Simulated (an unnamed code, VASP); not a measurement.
## K: VASP beside the unnamed code

```
CELL_PARAMETERS angstrom
4.76240 0.11906 0.00000
-2.27809 4.06483 0.00000
0.00000 0.00000 7.82997
ATOMIC_POSITIONS crystal
K 0.33333 0.66667 0.25000
K 0.66667 0.33333 0.75000
```

Alike in both runs: task single point; functional PBEsol; k mesh 9 × 9 × 5; occupations fermi-dirac, width 0.1 eV; no spin polarisation.

```csv
,VASP,unnamed code
version,VASP 6.6.1,unnamed code
potentials or method,"VASP PAW PBE potentials, release 64 (K_sv), cutoff 520 eV","plane waves, PAW"
valence electrons in the cell,18,18
```

|  | VASP | unnamed code | unnamed code less VASP |
| --- | --- | --- | --- |
| pressure (GPa) | -0.2 | -0.2 | +0.01 |
| traceless stress, the component that is largest in VASP (GPa) | -0.09 | -0.09 | 0.000 |

VASP's potentials were made for PBE, not for PBEsol.
